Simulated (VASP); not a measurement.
# Ir4Pt3 (P-3m1) in VASP: single point with r2SCAN

Aim: the single point of Ir4Pt3 with r2SCAN.

All numbers are computed with VASP 6.6.1; they aren't measurements. Logs are shortened: lines on timing, memory, paths and dates and some standing lists are left out, and cuts for length are marked.

## (1) The cell of the first run

Symmetry: P-3m1, No. 164, trigonal system. Conventional cell: a = 2.771 Å, b = 2.771 Å, c = 15.807 Å, α = 90.00°, β = 90.00°, γ = 120.00°. Ir (site symmetry 3m) has 6 Pt at 2.74 to 2.81 Å and 6 Ir at 2.77 Å within 3.6 Å. Ir (site symmetry 3m) has 9 Ir at 2.67 to 2.77 Å and 3 Pt at 2.80 Å within 3.5 Å. Pt (site symmetry 3m) has 6 Pt at 2.77 Å and 6 Ir at 2.80 to 2.81 Å within 3.7 Å. Within 3.6 Å of Pt (site symmetry -3m) lie 6 Ir at 2.74 Å and 6 Pt at 2.77 Å.

## (2) Single point, r2SCAN

Contents of POSCAR:

```
Ir4Pt3
1.0
    2.7711205488      0.0000000000      0.0000000000
   -1.3855602744      2.3998607922      0.0000000000
    0.0000000000      0.0000000000     15.8070277247
Ir Pt
4 3
Direct
    0.3333333333      0.6666666667      0.3590040633
    0.6666666667      0.3333333333      0.6409959367
    0.6666666667      0.3333333333      0.9322028965
    0.3333333333      0.6666666667      0.0677971035
    0.0000000000      0.0000000000      0.2130211048
    0.0000000000      0.0000000000      0.7869788952
    0.0000000000      0.0000000000      0.5000000000
```

Contents of INCAR.step1:

```
SYSTEM = Ir4Pt3
  PREC = Accurate
  ENCUT = 550
  ISMEAR = 0
  SIGMA = 0.1
  LREAL = .FALSE.
  LASPH = .TRUE.
  NELM = 120
  NBANDS = 42
  GGA = PE
  ALGO = Normal
  EDIFF = 1E-5
  LWAVE = .TRUE.
  LCHARG = .FALSE.
  GGA_COMPAT = .FALSE.
```

Contents of INCAR.step2:

```
SYSTEM = Ir4Pt3
  PREC = Accurate
  ENCUT = 550
  EDIFF = 1E-6
  ISMEAR = 0
  SIGMA = 0.1
  LREAL = .FALSE.
  LASPH = .TRUE.
  NELM = 120
  ALGO = Normal
  ISIF = 2
  LWAVE = .FALSE.
  LCHARG = .FALSE.
  METAGGA = R2SCAN
  LMIXTAU = .TRUE.
  NBANDS = 42
  ISTART = 1
  GGA_COMPAT = .FALSE.
```

Contents of KPOINTS:

```
regular mesh
0
G
  12 12 2
  0 0 0
```

Potentials or basis: VASP PAW PBE potentials, release 64 (Ir, Pt).

Launch:

```bash
$ cat potpaw_PBE.64/Ir/POTCAR potpaw_PBE.64/Pt/POTCAR > POTCAR
$ cp INCAR.step1 INCAR
$ mpirun -np 1 vasp_std > vasp.out
$ cp INCAR.step2 INCAR
$ mpirun -np 1 vasp_std > vasp.out
```

OUTCAR:

```text
SYSTEM = Ir4Pt3
   PREC = Accurate
   ENCUT = 550
   EDIFF = 1E-6
   ISMEAR = 0
   LREAL = .FALSE.
   LASPH = .TRUE.
   NELM = 120
   ISIF = 2
   METAGGA = R2SCAN
   ISTART = 1

 ion  position               nearest neighbor table
   1  0.333  0.667  0.359-   7 2.74   7 2.74   7 2.74   5 2.81   5 2.81   5 2.81
   2  0.667  0.333  0.641-   7 2.74   7 2.74   7 2.74   6 2.81   6 2.81   6 2.81
   3  0.667  0.333  0.932-   4 2.67   4 2.67   4 2.67   6 2.80   6 2.80   6 2.80
   4  0.333  0.667  0.068-   3 2.67   3 2.67   3 2.67   5 2.80   5 2.80   5 2.80
   5  0.000  0.000  0.213-   4 2.80   4 2.80   4 2.80   1 2.81   1 2.81   1 2.81
   6  0.000  0.000  0.787-   3 2.80   3 2.80   3 2.80   2 2.81   2 2.81   2 2.81
   7  0.000  0.000  0.500-   1 2.74   2 2.74   1 2.74   2 2.74   2 2.74   1 2.74

  LATTYP: Found a hexagonal cell.
 ALAT       =     2.7711205488
 C/A-ratio  =     5.7042006821

  Lattice vectors:

 A1 = (   2.7711205488,   0.0000000000,   0.0000000000)
 A2 = (  -1.3855602744,   2.3998607922,   0.0000000000)
 A3 = (   0.0000000000,   0.0000000000,  15.8070277247)

Analysis of symmetry for initial positions (statically):
=====================================================================
 Subroutine PRICEL returns:
 Original cell was already a primitive cell.

 Routine SETGRP: Setting up the symmetry group for a
 hexagonal supercell.

 Subroutine GETGRP returns: Found 12 space group operations
 (whereof 12 operations were pure point group operations)
 out of a pool of 24 trial point group operations.

The static configuration has the point symmetry D_3d.

Analysis of symmetry for dynamics (positions and initial velocities):
=====================================================================
 Subroutine PRICEL returns:
 Original cell was already a primitive cell.

 Routine SETGRP: Setting up the symmetry group for a
 hexagonal supercell.

 Subroutine GETGRP returns: Found 12 space group operations
 (whereof 12 operations were pure point group operations)
 out of a pool of 24 trial point group operations.

The dynamic configuration has the point symmetry D_3d.

 Subroutine INISYM returns: Found 12 space group operations
 (whereof 12 operations are pure point group operations),
 and found     1 'primitive' translations

----------------------------------------------------------------------------------------

                                     Primitive cell

  volume of cell :     105.1215

  direct lattice vectors                    reciprocal lattice vectors
     2.771120549  0.000000000  0.000000000     0.360864850  0.208345418  0.000000000
    -1.385560274  2.399860792  0.000000000     0.000000000  0.416690836  0.000000000
     0.000000000  0.000000000 15.807027725     0.000000000  0.000000000  0.063263000

  length of vectors
     2.771120549  2.771120549 15.807027725     0.416690836  0.416690836  0.063263000

  position of ions in fractional coordinates (direct lattice)
     0.333333333  0.666666667  0.359004063
     0.666666667  0.333333333  0.640995937
     0.666666667  0.333333333  0.932202897
     0.333333333  0.666666667  0.067797103
     0.000000000  0.000000000  0.213021105
     0.000000000  0.000000000  0.786978895
     0.000000000  0.000000000  0.500000000

  ion indices of the primitive-cell ions
   primitive index   ion index
                 1           1
                 2           2
                 3           3
                 4           4
                 5           5
                 6           6
                 7           7

----------------------------------------------------------------------------------------

 KPOINTS: regular mesh

Automatic generation of k-mesh.
 Grid dimensions read from file:
 generate k-points for:   12   12    2

 Generating k-lattice:

  Cartesian coordinates                     Fractional coordinates (reciprocal lattice)
     0.030072071  0.017362118  0.000000000     0.083333333  0.000000000  0.000000000
     0.000000000  0.034724236  0.000000000     0.000000000  0.083333333  0.000000000
     0.000000000  0.000000000  0.031631500     0.000000000  0.000000000  0.500000000

  Length of vectors
     0.034724236  0.034724236  0.031631500

  Shift w.r.t. Gamma in fractional coordinates (k-lattice)
     0.000000000  0.000000000  0.000000000

 Subroutine IBZKPT returns following result:
 ===========================================

 Found     38 irreducible k-points:

 Following reciprocal coordinates:
            Coordinates               Weight
  0.000000  0.000000  0.000000      1.000000
  0.083333 -0.000000  0.000000      6.000000
  0.166667 -0.000000  0.000000      6.000000
  0.250000 -0.000000  0.000000      6.000000
  0.333333  0.000000  0.000000      6.000000
  0.416667 -0.000000  0.000000      6.000000
[... 16 lines left out ...]
  0.250000 -0.000000  0.500000      6.000000
  0.333333  0.000000  0.500000      6.000000
 [... further k-points ...]
   k-points           NKPTS =     38   k-points in BZ     NKDIM =     38   number of bands    NBANDS=     42
   number of dos      NEDOS =    301   number of ions     NIONS =      7
   total plane-waves  NPLWV =  72576
   dimension x,y,z NGX =    24 NGY =   24 NGZ =  126
   dimension x,y,z NGXF=    48 NGYF=   48 NGZF=  252
   ions per type =               4   3
   NGX,Y,Z   is equivalent  to a cutoff of  14.40, 14.40, 13.25 a.u.
   NGXF,Y,Z  is equivalent  to a cutoff of  28.80, 28.80, 26.50 a.u.
 SYSTEM =  Ir4Pt3
   PREC   = accura    normal or accurate (medium, high low for compatibility)
   ISTART =      1    job   : 0-new  1-cont  2-samecut
   ICHARG =      0    charge: 1-file 2-atom 10-const
   ISPIN  =      1    spin polarized calculation?
   LNONCOLLINEAR =      F non collinear calculations
   LSORBIT =      F    spin-orbit coupling
   LASPH  =      T    aspherical Exc in radial PAW
   ENCUT  =  550.0 eV  40.42 Ry    6.36 a.u.   5.30  5.30 30.23*2*pi/ulx,y,z
   NELM   =    120;   NELMIN=  2; NELMDL=  0     # of ELM steps
   EDIFF  = 0.1E-05   stopping-criterion for ELM
   LREAL  =      F    real-space projection
   EDIFFG = 0.1E-04   stopping-criterion for IOM
   NSW    =      0    number of steps for IOM
   IBRION =     -1    ionic relax: 0-MD 1-quasi-New 2-CG
   NFREE  =      0    steps in history (QN), initial steepest desc. (CG)
   ISIF   =      2    stress and relaxation
   ISYM   =      2    0-nonsym 1-usesym 2-fastsym
   POTIM  = 0.5000    time-step for ionic-motion
   TEBEG  =    0.0;   TEEND  =   0.0 temperature during run
   PSTRESS=    0.0 pullay stress
   NELECT =      66.0000    total number of electrons
   NUPDOWN=      -1.0000    fix difference up-down
   EMIN   =  10.00;   EMAX   =-10.00  energy-range for DOS
   EFERMI =   0.00;   METHOD = LEGACY
   ISMEAR =     0;   SIGMA  =   0.10  broadening in eV -4-tet -1-fermi 0-gaus
   EFERMI_NEDOS =   21; number of points for ismear=-14 and -15
   IALGO  =     38    algorithm
   IMIX   =      4    mixing-type and parameters
     AMIX     =   0.40;   BMIX     =  1.00
     AMIX_MAG =   1.60;   BMIX_MAG =  1.00
  volume/ion in A,a.u.               =      15.02       101.34
  Fermi-wavevector in a.u.,A,eV,Ry     =   1.401820  2.649056 26.736799  1.965099
  Thomas-Fermi vector in A             =   2.524643
   LORBIT       =      0    0 simple, 1 ext, 2 COOP (PROOUT), +10 PAW based schemes
   METAGGA = R2SCAN    functional components
   LHFCALC =     F    Hartree Fock is set to
   AEXX    =    0.0000 exact exchange contribution
   IVDW    =     0    specifies the selected vdW correction
   LEPSILON=     F    determine dielectric tensor
   LRPA    =     F    only Hartree local field effects (RPA)
 non-spin polarized calculation
 Gauss-broadening in eV      SIGMA  =   0.10
  energy-cutoff  :      550.00
  volume of cell :      105.12
 maximum number of plane-waves:      3108
 NGX is ok and might be reduce to    24
   NGX = 11   NGY = 11   NGZ = 61

 number of electron      66.0000002 magnetization

 Free energy of the ion-electron system (eV)
  ---------------------------------------------------
  ext. energy  EPLUGINS =         0.00000000
  ---------------------------------------------------
  free energy    TOTEN  =      -363.19492095 eV

  energy without entropy =     -363.14843793  energy(sigma->0) =     -363.17167944

 E-fermi :  10.0636     XC(G=0): -14.8114

 val. band max:       10.0618376983   @ k =   0.2500   0.0833   0.0000
 cond. band min:      10.0666718746   @ k =   0.1667   0.0833   0.0000
 fundamental gap:      0.0048341764
 Fermi energy:        10.0635695556

 k-point     1 :       0.0000    0.0000    0.0000
  band No.  band energies     occupation
      1      -0.7605      2.00000
      2      -0.0319      2.00000
      3       0.2332      2.00000
      4       1.7658      2.00000
      5       1.8464      2.00000
      6       2.2522      2.00000
[... 34 lines left out ...]
     41      10.4092      0.00000
     42      10.4092      0.00000

 k-point     2 :       0.0833   -0.0000    0.0000
  band No.  band energies     occupation
      1      -0.4967      2.00000
      2       0.2200      2.00000
      3       0.4808      2.00000
      4       2.0173      2.00000
      5       2.1027      2.00000
      6       2.4931      2.00000
[... 34 lines left out ...]
     41      11.1854      0.00000
     42      11.3604      0.00000

 k-point     3 :       0.1667   -0.0000    0.0000
  band No.  band energies     occupation
      1       0.2472      2.00000
      2       0.9074      2.00000
      3       1.1540      2.00000
      4       2.6494      2.00000
      5       2.7657      2.00000
      6       3.0889      2.00000
[... 34 lines left out ...]
     41      12.6367      0.00000
     42      12.8328      0.00000

 k-point     4 :       0.2500   -0.0000    0.0000
  band No.  band energies     occupation
      1       1.2947      2.00000
      2       1.7668      2.00000
      3       2.0018      2.00000
      4       3.0969      2.00000
      5       3.3305      2.00000
      6       3.4968      2.00000
[... 844 lines left out ...]
     41      11.6013      0.00000
     42      13.7956      0.00000

 k-point    23 :       0.2500   -0.0000    0.5000
  band No.  band energies     occupation
      1       1.3836      2.00000
      2       1.5059      2.00000
      3       2.5196      2.00000
      4       2.5342      2.00000
      5       3.4334      2.00000
      6       3.5651      2.00000
[... 34 lines left out ...]
     41      12.5543      0.00000
     42      15.7026      0.00000

 k-point    24 :       0.3333    0.0000    0.5000
  band No.  band energies     occupation
      1       2.1616      2.00000
      2       2.3551      2.00000
      3       2.7351      2.00000
      4       2.8166      2.00000
      5       3.2175      2.00000
      6       3.4379      2.00000
[... 34 lines left out ...]
     41      13.4339      0.00000
     42      16.3555      0.00000

 [... further k-points ...]
[... 5 lines left out ...]
  --------------------------------------------------------------------------------------
  -------------------------------------------------------------------------------------
  Total       -3.4122422     -3.4122422     -3.4323381      0.0000000     -0.0000000      0.0000000
  in kB      -52.0066344    -52.0066344    -52.3129203      0.0000000     -0.0000000      0.0000000
  external PRESSURE =     -52.1087297 kB  Pullay stress =       0.0000000 kB

 VOLUME and BASIS-vectors are now :
 -----------------------------------------------------------------------------
  energy-cutoff  :      550.00
  volume of cell :      105.12
      direct lattice vectors                 reciprocal lattice vectors
     2.771120549  0.000000000  0.000000000     0.360864850  0.208345418  0.000000000
    -1.385560274  2.399860792  0.000000000     0.000000000  0.416690836  0.000000000
     0.000000000  0.000000000 15.807027725     0.000000000  0.000000000  0.063263000

 POSITION                                       TOTAL-FORCE (eV/Angst)
 -----------------------------------------------------------------------------------
     -0.00000      1.59991      5.67479        -0.000000     -0.000000      0.064078
      1.38556      0.79995     10.13224         0.000000     -0.000000     -0.064078
      1.38556      0.79995     14.73536         0.000000     -0.000000      0.052736
     -0.00000      1.59991      1.07167        -0.000000      0.000000     -0.052736
      0.00000      0.00000      3.36723         0.000000      0.000000     -0.010727
      0.00000      0.00000     12.43980        -0.000000     -0.000000      0.010727
      0.00000      0.00000      7.90351         0.000000     -0.000000      0.000000
 -----------------------------------------------------------------------------------
    total drift:                                0.000000      0.000000      0.000000

  FREE ENERGIE OF THE ION-ELECTRON SYSTEM (eV)
  ---------------------------------------------------
  free  energy   TOTEN  =      -363.1949209497 eV

  energy  without entropy=     -363.1484379267  energy(sigma->0) =     -363.17167944
```

Run time: 17 min. Hardware: 1 thread of Oxide Virtual Turin-like, shared host; peak memory 0.34 GiB.

What came out:

```yaml
Free_energy: -363.1949 eV
Pressure: -5.2 GPa
Largest_force: 0.064 eV/Å
Band_gap_on_the_k_mesh: zero (bands 33 and 34 overlap by 2.27 eV)
```

Forces on the atoms (eV/Å):
```
Ir   0.000  0.000  0.064
Ir   0.000  0.000 -0.064
Ir   0.000  0.000  0.053
Ir   0.000  0.000 -0.053
Pt   0.000  0.000 -0.011
Pt   0.000  0.000  0.011
Pt   0.000  0.000  0.000
```

Levels at points of the mesh, in eV from the Fermi level:
```csv
k point,band 28,band 29,band 30,band 31,band 32,band 33,band 34,band 35,band 36,band 37
"(0.00, 0.00, 0.00)",-2.10,-1.89,-1.89,-1.39,-1.39,-1.38,-1.36,-1.03,-1.03,-0.47
"(0.50, 0.00, 0.00)",-0.03,0.04,0.50,0.56,0.71,0.82,1.17,1.20,1.23,1.67
"(0.00, 0.00, 0.50)",-2.24,-2.24,-1.72,-1.72,-1.38,-1.38,-1.15,-1.15,-0.50,-0.39
"(0.50, 0.00, 0.50)",-0.04,0.24,0.29,0.29,0.72,0.82,1.15,1.21,1.23,1.66
```

Caveat: the cell stands under tension; the PAW data sets were made with another functional, which shifts forces and pressure a little; spin-orbit coupling is left out, which moves the levels of the heavy elements.
